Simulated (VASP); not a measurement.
A run of VASP 6.6.1 is set up as follows.

The input INCAR:

```
SYSTEM = In3O
ALGO = Normal
EDIFF = 1E-6
ENCUT = 600
GGA = PE
GGA_COMPAT = .False.
ISIF = 2
ISMEAR = 0
LASPH = .True.
LCHARG = .False.
LREAL = .False.
LWAVE = .False.
NBANDS = 30
NELM = 120
PREC = Accurate
SIGMA = 0.2
```

KPOINTS

```
k-points
0
Gamma
  7 7 3
  0 0 0
```

The input POSCAR:

```
In3O
1.0
    3.3497850728      0.0000000000      0.0000000000
   -1.6748925364      2.9009989703      0.0000000000
    0.0000000000      0.0000000000      8.7794667151
In O
3 1
Direct
    0.0000000000      0.0000000000      0.6802857601
    0.0000000000      0.0000000000      0.3197142399
    0.3333333333      0.6666666667      0.0000000000
    0.3333333333      0.6666666667      0.5000000000
```

Potentials or basis: VASP PAW PBE potentials, release 64 (In_d, O).

The run is started by

```bash
$ cat potpaw_PBE.64/In_d/POTCAR potpaw_PBE.64/O/POTCAR > POTCAR
$ mpirun -np 1 vasp_std > vasp.out
```

Question: Estimate the pressure.

Answer: 0.0 GPa.

Question: Estimate the band gap on the k mesh.

Answer: Zero (an odd number of electrons rules out a gap without spin polarisation).

Forces on the atoms (eV/Å):
```
In   0.000  0.000 -0.002
In   0.000  0.000  0.002
In   0.000  0.000  0.000
O    0.000  0.000  0.000
```

Caveat: spin-orbit coupling is left out, which moves the levels of the heavy elements.

The PBE single point behind this (4 atoms in its input) needed 73 s on one MPI rank of Intel Xeon 8481C. The host was shared with other jobs.
